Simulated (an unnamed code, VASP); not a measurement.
## Al2Si: VASP beside the unnamed code

```xyz
6
Lattice="4.6067 0.0000 0.0000 0.0000 4.6067 0.0000 0.0000 0.0000 4.4933" Properties=species:S:1:pos:R:3 pbc="T T T"
Al    1.2996    2.3034    0.0000
Al    3.3071    2.3034    0.0000
Al    2.3034    1.2996    2.2466
Al    2.3034    3.3071    2.2466
Si    0.0000    2.3034    2.2466
Si    2.3034    0.0000    0.0000
```

Alike in both runs: task relaxation of cell and atoms; functional PBE; k mesh 4 × 4 × 4; occupations gaussian, width 0.1 eV; no spin polarisation.

```csv
,VASP,unnamed code
version,VASP 6.6.1,unnamed code
potentials or method,"VASP PAW PBE potentials, release 64 (Al, Si), cutoff 600 eV","scalar-relativistic, plane waves, PAW"
valence electrons in the cell,20,20
```

```tsv
	VASP	unnamed code	unnamed code less VASP
gap on the k mesh at the Fermi level, each at its own relaxed structure (eV)	none	none	-
relaxed volume (Å³/atom)	20.16	20.10	-0.062
relaxed cell length with the largest relative difference (Å)	5.079	5.073	-0.0062
```

A gap of «none» marks a metal or a gap that the smearing closes.

Noted on VASP's run: the volume moved by over 15 %.

Cost of the runs:

|  | VASP | unnamed code |
| --- | --- | --- |
| wall time | not given | 15 s |
| run on | 1 core | 1 thread |
| processor | Intel Xeon 6975P-C | Arm Neoverse V1 |
| launch command | `mpirun -np 1 vasp_std > vasp.out` | `dft run input.yaml --threads 1 --pin off --max-ram 2560MiB --backend cpu --events-out ev --progress --plain --runs-dir out` |

Each time is that of a single run on a host shared with other jobs, which can slow it. The unnamed code's time covers its whole relaxation, of 7 steps. The unnamed code was a development build. These times show the scale of the cost.
